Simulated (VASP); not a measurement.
# Ga (C2/m) in VASP: single point with PBE

Aim: the single point of Ga with PBE.

Program: VASP 6.6.1. These are calculated values, not measurements. Logs are shortened: lines on timing, memory, paths and dates and some standing lists are left out, and cuts for length are marked.

### 1 The cell of the first run

Symmetry: C2/m, No. 12, monoclinic system. The conventional cell has a = 7.198 Å, b = 4.156 Å, c = 4.156 Å, α = 90.00°, β = 125.26°, γ = 90.00°. Ga (site symmetry m) has 4 Ga at 2.45 to 2.64 Å within 3.2 Å.

### 2 Single point, PBE (atom 2 (Ga) moved by [0.084853, 0.084853, 0.0] A)

The input, INCAR:

```
SYSTEM = Ga
  PREC = Accurate
  ENCUT = 520
  EDIFF = 1E-7
  ISMEAR = -1
  SIGMA = 0.05
  LREAL = .False.
  LASPH = .True.
  NELM = 80
  ALGO = Normal
  ISIF = 2
  LWAVE = .False.
  LCHARG = .False.
  GGA = PE
  NBANDS = 20
```

The input, KPOINTS:

```
Automatic mesh
0
Gamma
  12 12 12
  0 0 0
```

The input, POSCAR:

```
Ga
1.0
    0.0000000000      2.9386428044      2.9386428044
    2.9386428044      0.0000000000      2.9386428044
    2.9386428044      2.9386428044      0.0000000000
Ga
2
Direct
    0.0000000000      0.0000000000      0.0000000000
    0.2500000000      0.2500000000      0.2788748942
```

Potentials or basis: VASP PAW PBE potentials, release 64 (Ga_d).

Command:

```
cat potpaw_PBE.64/Ga_d/POTCAR > POTCAR
mpirun -np 1 vasp_std > vasp.out
```

OUTCAR:

```text
SYSTEM = Ga
   PREC = Accurate
   ENCUT = 520
   EDIFF = 1E-7
   ISMEAR = -1
   LREAL = .False.
   LASPH = .True.
   NELM = 80
   ISIF = 2
   GGA = PE

 ion  position               nearest neighbor table
   1  0.000  0.000  0.000-   2 2.45   2 2.55   2 2.55   2 2.64
   2  0.250  0.250  0.279-   1 2.45   1 2.55   1 2.55   1 2.64

  LATTYP: Found a face centered cubic cell.
 ALAT       =     5.8772856088

  Lattice vectors:

 A1 = (   0.0000000000,   2.9386428044,   2.9386428044)
 A2 = (   2.9386428044,   0.0000000000,   2.9386428044)
 A3 = (   2.9386428044,   2.9386428044,   0.0000000000)

Analysis of symmetry for initial positions (statically):
=====================================================================
 Subroutine PRICEL returns:
 Original cell was already a primitive cell.

 Routine SETGRP: Setting up the symmetry group for a
 face centered cubic supercell.

 Subroutine GETGRP returns: Found  4 space group operations
 (whereof  2 operations were pure point group operations)
 out of a pool of 48 trial point group operations.

The static configuration has the point symmetry C_1h.
 The point group associated with its full space group is C_2h.

Analysis of symmetry for dynamics (positions and initial velocities):
=====================================================================
 Subroutine PRICEL returns:
 Original cell was already a primitive cell.

 Routine SETGRP: Setting up the symmetry group for a
 face centered cubic supercell.

 Subroutine GETGRP returns: Found  4 space group operations
 (whereof  2 operations were pure point group operations)
 out of a pool of 48 trial point group operations.

The dynamic configuration has the point symmetry C_1h.
 The point group associated with its full space group is C_2h.

 Subroutine INISYM returns: Found  4 space group operations
 (whereof  2 operations are pure point group operations),
 and found     1 'primitive' translations

----------------------------------------------------------------------------------------

                                     Primitive cell

  volume of cell :      50.7540

  direct lattice vectors                    reciprocal lattice vectors
     0.000000000  2.938642804  2.938642804    -0.170146572  0.170146572  0.170146572
     2.938642804  0.000000000  2.938642804     0.170146572 -0.170146572  0.170146572
[... 80 lines left out ...]
   LNONCOLLINEAR =      F non collinear calculations
   LSORBIT =      F    spin-orbit coupling
   LASPH  =      T    aspherical Exc in radial PAW
   ENCUT  =  520.0 eV  38.22 Ry    6.18 a.u.   7.73  7.73  7.73*2*pi/ulx,y,z
   NELM   =     80;   NELMIN=  2; NELMDL= -5     # of ELM steps
   EDIFF  = 0.1E-06   stopping-criterion for ELM
   LREAL  =      F    real-space projection
   EDIFFG = 0.1E-05   stopping-criterion for IOM
   NSW    =      0    number of steps for IOM
   IBRION =     -1    ionic relax: 0-MD 1-quasi-New 2-CG
   NFREE  =      0    steps in history (QN), initial steepest desc. (CG)
   ISIF   =      2    stress and relaxation
   ISYM   =      2    0-nonsym 1-usesym 2-fastsym
   POTIM  = 0.5000    time-step for ionic-motion
   TEBEG  =    0.0;   TEEND  =   0.0 temperature during run
   PSTRESS=    0.0 pullay stress
   NELECT =      26.0000    total number of electrons
   NUPDOWN=      -1.0000    fix difference up-down
   EMIN   =  10.00;   EMAX   =-10.00  energy-range for DOS
   EFERMI =   0.00;   METHOD = LEGACY
   ISMEAR =    -1;   SIGMA  =   0.05  broadening in eV -4-tet -1-fermi 0-gaus
   EFERMI_NEDOS =   21; number of points for ismear=-14 and -15
   IALGO  =     38    algorithm
   IMIX   =      4    mixing-type and parameters
     AMIX     =   0.40;   BMIX     =  1.00
     AMIX_MAG =   1.60;   BMIX_MAG =  1.00
  volume/ion in A,a.u.               =      25.38       171.25
  Fermi-wavevector in a.u.,A,eV,Ry     =   1.309913  2.475377 23.345860  1.715872
  Thomas-Fermi vector in A             =   2.440479
   LORBIT       =      0    0 simple, 1 ext, 2 COOP (PROOUT), +10 PAW based schemes
   GGA     = PE    functional components
   LHFCALC =     F    Hartree Fock is set to
   AEXX    =    0.0000 exact exchange contribution
   IVDW    =     0    specifies the selected vdW correction
   LEPSILON=     F    determine dielectric tensor
   LRPA    =     F    only Hartree local field effects (RPA)
 non-spin polarized calculation
  energy-cutoff  :      520.00
  volume of cell :       50.75
 maximum number of plane-waves:      1391
   NGX = 15   NGY = 15   NGZ = 15

 number of electron      26.0000007 magnetization

 Free energy of the ion-electron system (eV)
  ---------------------------------------------------
  ext. energy  EPLUGINS =         0.00000000
  ---------------------------------------------------
  free energy    TOTEN  =        -5.23291098 eV

  energy without entropy =       -5.22209800  energy(sigma->0) =       -5.22750449

 E-fermi :   2.5829     XC(G=0):  -9.3007

 val. band max:        2.5807883825   @ k =   0.3333   0.3333   0.0000
 cond. band min:       2.5843064446   @ k =   0.1667   0.1667   0.3333
 fundamental gap:      0.0035180622
 Fermi energy:         2.5828555288

 k-point     1 :       0.0000    0.0000    0.0000
  band No.  band energies     occupation
      1     -12.2205      2.00000
      2     -12.1815      2.00000
      3     -12.1699      2.00000
      4     -12.1518      2.00000
      5     -12.1477      2.00000
      6     -11.8577      2.00000
[... 541 lines left out ...]
     19      11.3179      0.00000
     20      11.8435      0.00000

 [... further k-points ...]

------------------------ aborting loop because EDIFF is reached ----------------------------------------

  FORCE on cell =-STRESS in cart. coord.  units (eV):
  Direction    XX          YY          ZZ          XY          YZ          ZX
  --------------------------------------------------------------------------------------
  -------------------------------------------------------------------------------------
  Total        0.0880767      0.0880767      0.1541750      0.1019452     -0.6415166     -0.6415166
  in kB        2.7803619      2.7803619      4.8669206      3.2181557    -20.2510767    -20.2510752
  external PRESSURE =       3.4758815 kB  Pullay stress =       0.0000000 kB

 VOLUME and BASIS-vectors are now :
 -----------------------------------------------------------------------------
  energy-cutoff  :      520.00
  volume of cell :       50.75
      direct lattice vectors                 reciprocal lattice vectors
     0.000000000  2.938642804  2.938642804    -0.170146572  0.170146572  0.170146572
     2.938642804  0.000000000  2.938642804     0.170146572 -0.170146572  0.170146572
     2.938642804  2.938642804  0.000000000     0.170146572  0.170146572 -0.170146572

 POSITION                                       TOTAL-FORCE (eV/Angst)
 -----------------------------------------------------------------------------------
      0.00000      0.00000      0.00000         0.314596      0.314596     -0.129977
      1.55417      1.55417      1.46932        -0.314596     -0.314596      0.129977
 -----------------------------------------------------------------------------------
    total drift:                                0.000058      0.000058     -0.000003

  FREE ENERGIE OF THE ION-ELECTRON SYSTEM (eV)
  ---------------------------------------------------
  free  energy   TOTEN  =        -5.2329109796 eV

  energy  without entropy=       -5.2220980045  energy(sigma->0) =       -5.22750449
```

OSZICAR:

```text
N       E                     dE             d eps       ncg     rms          rms(c)
DAV:   1     0.138113341042E+03    0.13811E+03   -0.13546E+04 19708   0.222E+03
DAV:   2     0.801961309047E+01   -0.13009E+03   -0.12727E+03 19476   0.386E+02
DAV:   3    -0.500502487328E+01   -0.13025E+02   -0.12969E+02 21588   0.101E+02
DAV:   4    -0.524216637942E+01   -0.23714E+00   -0.23702E+00 21840   0.150E+01
DAV:   5    -0.524633071170E+01   -0.41643E-02   -0.41641E-02 21712   0.196E+00    0.149E+00
DAV:   6    -0.523151918871E+01    0.14812E-01   -0.58985E-02 25624   0.381E+00    0.821E-01
DAV:   7    -0.523264823651E+01   -0.11290E-02   -0.14319E-02 26512   0.167E+00    0.202E-01
DAV:   8    -0.523285481163E+01   -0.20658E-03   -0.31804E-03 21152   0.689E-01    0.297E-02
DAV:   9    -0.523290167388E+01   -0.46862E-04   -0.28261E-04 22292   0.172E-01    0.115E-02
DAV:  10    -0.523291030709E+01   -0.86332E-05   -0.25886E-05 22144   0.429E-02    0.409E-03
DAV:  11    -0.523291091953E+01   -0.61244E-06   -0.55825E-06 21092   0.268E-02    0.810E-04
DAV:  12    -0.523291097965E+01   -0.60119E-07   -0.35684E-07 20128   0.548E-03
   1 F= -.52329110E+01 E0= -.52275045E+01  d E =-.108130E-01
```

stdout:

```text
POSCAR found type information on POSCAR Ga
 POSCAR found :  1 types and       2 ions
 scaLAPACK will be used
 LDA part: xc-table for (Slater+PW92), standard interpolation
 POSCAR, INCAR and KPOINTS ok, starting setup
 FFT: planning ... GRIDC
 FFT: planning ... GRID_SOFT
 FFT: planning ... GRID
 WAVECAR not read
 entering main loop
```

It took 4.9 min on 1 thread of Intel Xeon Platinum 8375C at 2.90GHz (Ice Lake), shared host; peak memory 0.47 GiB.

Results:

```yaml
Free_energy: -5.2329 eV
Pressure: 0.3 GPa
Largest_force: 0.464 eV/Å
Band_gap_on_the_k_mesh: zero (bands 13 and 14 overlap by 4.09 eV)
```

Forces in eV/Å, atoms in the order of the input:
```
Ga   0.315  0.315 -0.130
Ga  -0.315 -0.315  0.130
```

Caveat: the cell differs from its parent crystal (atom 2 (Ga) moved by [0.084853, 0.084853, 0.0] A).
